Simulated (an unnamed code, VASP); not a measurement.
# Two plane-wave programs on KH2

```
CELL_PARAMETERS angstrom
-2.37640 4.02917 -0.23022
1.54613 -1.55219 -4.15999
-4.90586 -2.73665 -0.62571
ATOMIC_POSITIONS crystal
K 0.07897 0.17275 0.00227
K 0.42092 0.82736 0.49780
H 0.78808 0.45956 0.70822
H 0.43395 0.81620 0.00157
H 0.71214 0.54021 0.79149
H 0.06594 0.18392 0.49865
```

Change from the starting cell: cadmium chloride type (R-3m, No. 166); cell x2, atoms moved at random (sigma 0.15 Å) and cell strained at random (1.5 %), then relaxed without symmetry.

Alike in both runs: functional PBE; k mesh 6 × 6 × 4; occupations gaussian, width 0.1 eV; no spin polarisation.

The unnamed code relaxed the structure, and its values are those at the end. VASP's run is a single point on that final structure, the one shown.

|  | VASP | unnamed code |
| --- | --- | --- |
| version | VASP 6.6.1 | unnamed code |
| potentials or method | VASP PAW PBE potentials, release 64 (K_sv, H) | scalar-relativistic, plane waves, PAW |
| plane-wave cutoff (eV) | 520 | 420 |
| valence electrons in the cell | 22 | 22 |

VASP gave:

- gap on the k mesh at the Fermi level (eV): 3.24
- least direct gap on the mesh (eV): 3.30
- pressure (GPa): 0.0
- rms of the force components (eV/Å): 0.009

Q: What did the unnamed code give for the same quantities?

A: gap on the k mesh at the Fermi level (eV): 3.24; least direct gap on the mesh (eV): 3.30; pressure (GPa): 0.0; rms of the force components (eV/Å): 0.005.

Run times:

- unnamed code: 6.0 min of wall time on 1 thread of an Arm Neoverse V1, started by `dft run input.yaml --threads 1 --pin off --max-ram 2560MiB --backend cpu --events-out ev --progress --plain --runs-dir out`.

Each time is that of a single run on a host shared with other jobs, which can slow it. The unnamed code's time covers its whole relaxation, of 22 steps. The unnamed code was a development build.
